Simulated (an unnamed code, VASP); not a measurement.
# Two plane-wave programs on Cr2Fe

```
CELL_PARAMETERS angstrom
0.00000 0.00000 4.42929
2.71828 -2.71828 2.21464
2.71828 2.71828 -2.21464
ATOMIC_POSITIONS crystal
Cr 0.66000 0.50000 0.82000
Cr 0.16000 0.18000 0.50000
Cr 0.34000 0.50000 0.18000
Cr 0.84000 0.82000 0.50000
Fe 0.25000 0.00000 0.00000
Fe 0.75000 0.00000 0.00000
```

Alike in both runs: task single point; functional PBE; k mesh 10 × 10 × 10; no spin polarisation.

|  | VASP | unnamed code |
| --- | --- | --- |
| version | VASP 6.6.1 | unnamed code |
| potentials or method | VASP PAW PBE potentials, release 64 (Cr_pv, Fe), cutoff 600 eV | PAW plane waves |
| occupations | fermi-dirac, width 0.1 eV | fermi-dirac |
| valence electrons in the cell | 64 | 88 |

VASP gave:

```
pressure (GPa)                                                : 18.9
traceless stress, the component that is largest in VASP (GPa) : 3.78
rms of the force components (eV/Å)                            : 0.447
```

Question: What did the unnamed code give for the same quantities?

Answer: Pressure (GPa): 19.7; traceless stress, the component that is largest in VASP (GPa): 3.73; rms of the force components (eV/Å): 0.445.

Atom by atom the forces differ by 0.002 eV/Å (rms over components). VASP's potentials hold 64 valence electrons a cell and the unnamed code's 88, so a difference there can come from the potentials and not from the codes.
